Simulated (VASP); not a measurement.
Crystal: TaAs.

```
CELL_PARAMETERS angstrom
-1.73087 1.73087 5.87327
1.73087 -1.73087 5.87327
1.73087 1.73087 -5.87327
ATOMIC_POSITIONS crystal
Ta 0.50016 0.00016 0.50000
Ta 0.75016 0.75016 0.00000
As 0.08243 0.58243 0.50000
As 0.33243 0.33243 0.00000
```

* Program: VASP 6.6.1
* Task: relaxation of cell and atoms
* Functional: LDA
* Potentials or basis: VASP PAW LDA potentials, release 64 (Ta_pv, As)
* Cutoff: 600 eV
* k mesh: 10 × 10 × 10
* Occupations: fermi-dirac, width 0.02 eV
* Spin: no spin polarisation

At the start: pressure -8.5 GPa; volume 17.60 Å³/atom.

**Question.** Where does the relaxation end?

**Answer.** Over 10 steps the energy falls by 22.5 meV/atom and the volume is 16.78 Å³/atom (-4.6 %); space group I4_1md (No. 109, to 0.1 Å) before and after.

Step by step:
```
step  energy change (eV)  largest force (eV/Å)  pressure (GPa)  volume (Å³)
   1              0.0000                0.0065           -8.54        70.38
   2              0.3003                0.0338           22.82        61.25
   3             -0.0895                0.0083           -0.31        67.27
   4             -0.0896                0.0087           -0.05        67.18
   5             -0.0896                0.0090            0.14        67.12
   6             -0.0899                0.0215           -0.29        67.24
   7             -0.0899                0.0200           -0.24        67.23
   8             -0.0900                0.0142            0.11        67.09
   9             -0.0900                0.0156            0.03        67.12
  10             -0.0901                0.0021            0.00        67.13
```

Final structure:
```cif
data_structure
_symmetry_space_group_name_H-M 'P 1'
_symmetry_Int_Tables_number 1
_cell_length_a 6.2536
_cell_length_b 6.2536
_cell_length_c 6.2536
_cell_angle_alpha 148.348
_cell_angle_beta 148.348
_cell_angle_gamma 45.373
_cell_volume 67.13
loop_
_atom_site_label
_atom_site_type_symbol
_atom_site_fract_x
_atom_site_fract_y
_atom_site_fract_z
_atom_site_occupancy
Ta1 Ta 0.50031 0.00031 0.50000 1
Ta2 Ta 0.75031 0.75031 0.00000 1
As1 As 0.08229 0.58229 0.50000 1
As2 As 0.33229 0.33229 0.00000 1
```

Cost: the LDA cell relaxation behind this (4 atoms in its input) took 29 min of wall time on one MPI rank of Intel Xeon 6975P-C (Granite Rapids). Launch command: `mpirun -np 1 vasp_std > vasp.out`. The host was shared, so the time is rough.
